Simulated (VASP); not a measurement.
Input of a VASP 6.6.1 run:

Contents of INCAR:

```
SYSTEM = Co
ALGO = Normal ; EDIFF = 1E-6
ENCUT = 520 ; GGA = CA
ISIF = 2 ; ISMEAR = -1
ISPIN = 2 ; LASPH = .True.
LCHARG = .True. ; LELF = .True.
LMAXMIX = 4 ; LORBIT = 11
LREAL = .False. ; LVHAR = .True.
LWAVE = .False. ; MAGMOM = 1.6 1.6
NBANDS = 20 ; NELM = 150
PREC = Accurate ; SIGMA = 0.08
```

KPOINTS

```
k-points
0
Gamma
  12 12 12
  0 0 0
```

POSCAR

```
Co
1.0
    2.4873648738      0.0000000000      0.0000000000
   -1.2436824369      2.1541211692      0.0000000000
    0.0000000000      0.0000000000      4.0632895034
Co
2
Direct
    0.6666666667      0.3333333333      0.2598610000
    0.3333333333      0.6666666667      0.7401390000
```

Potentials or basis: VASP PAW LDA potentials, release 64 (Co).

Run with:

```console
$ cat potpaw_LDA.64/Co/POTCAR > POTCAR
$ mpirun -np 1 vasp_std > vasp.out
```

Q: What does it give for the site moments?

A: Co +1.54 μB.

Q: Estimate the net moment.

A: 3.08 μB per cell.

Forces on the atoms (eV/Å):
```
Co   0.000  0.000 -0.415
Co   0.000  0.000  0.415
```

Caveat: the cell stands under tension.

Timing: the LDA single point behind this (2 atoms in its input) needed 3.1 min of wall time on one MPI rank of AMD EPYC (Zen 3). The host was shared with other jobs.
